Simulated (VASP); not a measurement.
Input of a VASP 6.6.1 run:

The input INCAR:

```
ALGO = Normal ; EDIFF = 1E-6
ENCUT = 520 ; GGA = PE
ISIF = 2 ; ISMEAR = 0
LASPH = True ; LCHARG = False
LDAU = True ; LDAUJ = 0 0
LDAUL = 2 -1 ; LDAUPRINT = 1
LDAUTYPE = 2 ; LDAUU = 3.9 0
LMAXMIX = 4 ; LREAL = False
LWAVE = False ; NBANDS = 16
NELM = 150 ; PREC = Accurate
SIGMA = 0.05
```

File KPOINTS:

```
k-points
0
Gamma
  12 12 12
```

Contents of POSCAR:

```
MnO
1.0
    0.0000000000      2.2664570858      2.2664570858
    2.2664570858      0.0000000000      2.2664570858
    2.2664570858      2.2664570858      0.0000000000
Mn O
1 1
Direct
    0.0000000000      0.0000000000      0.0000000000
    0.5000000000      0.5000000000      0.5000000000
```

Potentials or basis: VASP PAW PBE potentials, release 64 (Mn_pv, O).

Launch:

```bash
$ cat potpaw_PBE.64/Mn_pv/POTCAR potpaw_PBE.64/O/POTCAR > POTCAR
$ mpirun -np 1 vasp_std > vasp.out
```

Problem. What does it give for the pressure?

Solution. -30.7 GPa.

Eigenvalues of the final occupation matrices:
| site | spin | trace | eigenvalues |
| --- | --- | --- | --- |
| site 1 d | 1 | 2.52 | 0.10 0.10 0.77 0.77 0.77 |
| site 1 d | 2 | 2.52 | 0.10 0.10 0.77 0.77 0.77 |

Caveat: an odd number of electrons without spin polarisation forces a metal; a magnetic or distorted state may lie lower; the run has no spin polarisation; U without spin polarisation on a metal has little footing. Spin polarisation is off, so any magnetic state and its effect on volume and gap are missing.

The PBE+U single point behind this (2 atoms in its input) took 25 s of wall time on one MPI rank of AMD EPYC 7R13 (Zen 3). The host was shared, so the time is rough.
